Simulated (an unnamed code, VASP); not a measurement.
**One calculation of ZnSe, two programs**

```
Zn Se
1.0
     0.00000    3.09654    2.74273
     2.74273    0.00000    2.74273
     2.74273    3.09654    0.00000
Zn Se
1 1
Direct
  0.00000 0.00000 0.00000
  0.75000 0.75000 0.75000
```

Alike in both runs: task single point; functional LDA; k mesh 10 × 10 × 10; occupations gaussian, width 0.05 eV; no spin polarisation.

```csv
,VASP,unnamed code
version,VASP 6.6.1,unnamed code
potentials or method,"VASP PAW LDA potentials, release 64 (Zn, Se), cutoff 520 eV","scalar-relativistic, plane waves, PAW"
valence electrons in the cell,18,28
```

The unnamed code gave:

```
gap on the k mesh at the Fermi level (eV)                     : 0.69
least direct gap on the mesh (eV)                             : 0.69
pressure (GPa)                                                : -4.8
traceless stress, the component that is largest in VASP (GPa) : -3.90
```

What did VASP give for the same quantities?

gap on the k mesh at the Fermi level (eV): 0.72; least direct gap on the mesh (eV): 0.72; pressure (GPa): -4.6; traceless stress, the component that is largest in VASP (GPa): -3.87.

LDA's correlation is that of Perdew and Zunger in VASP and of Perdew and Wang (1992) in the unnamed code. VASP's potentials hold 18 valence electrons a cell and the unnamed code's 28, so a difference there can come from the potentials and not from the codes.

Run times:

|  | VASP | unnamed code |
| --- | --- | --- |
| wall time | not given | 6.8 s |
| run on | 1 core | 1 thread |
| processor | Intel Xeon 6975P-C (Granite Rapids) | Intel Xeon 6975P-C (Granite Rapids) |
| launch command | `mpirun -np 1 vasp_std > vasp.out` | `dft run input.yaml --threads 1 --pin off --max-ram 2048MiB --backend cpu --events-out ev --progress --plain --runs-dir out` |

Each time is that of a single run on a shared host, so it is rough. A time includes anything else that the run computed. The unnamed code was a development build. These times show the scale of the cost.
